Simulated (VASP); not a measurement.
A run of VASP 6.6.1 is set up as follows.

Contents of INCAR:

```
ALGO = Normal
EDIFF = 1E-6
ENCUT = 520
GGA = PS
ISIF = 2
ISMEAR = 0
LASPH = T
LCHARG = F
LREAL = F
LWAVE = F
NBANDS = 20
NELM = 60
PREC = Accurate
SIGMA = 0.15
```

File KPOINTS:

```
k-points
0
Gamma
  18 18 10
```

File POSCAR:

```
Ta2N
1.0
    2.9765641044      0.0000000000      0.0000000000
   -1.4882820522      2.5777801304      0.0000000000
    0.0000000000      0.0000000000      5.2622676801
Ta N
2 1
Direct
    0.6666666667      0.3333333333      0.7463700642
    0.3333333333      0.6666666667      0.2536299358
    0.0000000000      0.0000000000      0.0000000000
```

Potentials or basis: VASP PAW PBE potentials, release 64 (Ta_pv, N).

Launch:

```bash
$ cat potpaw_PBE.64/Ta_pv/POTCAR potpaw_PBE.64/N/POTCAR > POTCAR
$ mpirun -np 1 vasp_std > vasp.out
```

Task: Predict the pressure.

Result: -3.6 GPa.

Task: Estimate the band gap on the k mesh.

Result: Zero (an odd number of electrons rules out a gap without spin polarisation).

Stress tensor (GPa, compression positive):
```
  4.04   0.00   0.00
  0.00   4.04   0.00
  0.00   0.00 -18.98
```

Caveat: the stress differs along the axes, from -19 to 4 GPa; the PAW data sets were made with another functional, which shifts forces and pressure a little; spin-orbit coupling is left out, which moves the levels of the heavy elements.

Timing: the PBEsol single point behind this (3 atoms in its input) took 2.4 min of wall time on one MPI rank of AMD EPYC 9R45 (Zen 5). The host was shared with other jobs.
